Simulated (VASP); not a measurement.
The system is ZnGeSb2.

```xyz
4
Lattice="4.3227 0.0000 0.0000 -2.1614 3.7436 0.0000 0.0000 0.0000 7.0882" Properties=species:S:1:pos:R:3 pbc="T T T"
Zn    0.0000    2.4957   -0.1523
Ge    2.1614    1.2479    3.6811
Sb    0.0000    2.4957    2.5680
Sb    2.1614    1.2479    6.3076
```

Base run:

```yaml
Program: VASP 6.6.1
Functional: r2SCAN
Potentials_or_basis: VASP PAW PBE potentials, release 64 (Zn, Ge_d, Sb)
Cutoff: 550 eV
k_mesh: 6 × 6 × 4
Occupations: fermi-dirac, width 0.02 eV
Spin: no spin polarisation
```

Its results: band gap on the k mesh zero (bands 18 and 19 overlap by 0.59 eV); pressure 0.1 GPa; largest force 0.020 eV/Å.

The run is repeated on the same cell with these changes: functional from r2SCAN to PBE; cutoff from 550 eV to 500 eV. What comes out?

Band gap on the k mesh zero (bands 18 and 19 overlap by 0.68 eV); pressure 1.8 GPa; largest force 0.113 eV/Å.

Caveats: spin-orbit coupling is left out, which moves the levels of the heavy elements; the PAW data sets were made with another functional, which shifts forces and pressure a little (at least some runs).

Wall-clock times with 4 atoms in the input: PBE single point, 42 s; r2SCAN single point, 4.1 min. They ran on one MPI rank of Intel Xeon (Emerald Rapids). Launch command: `mpirun -np 1 vasp_std > vasp.out`. This isn't a like-for-like benchmark. The hosts were shared with other jobs, which can slow a run.
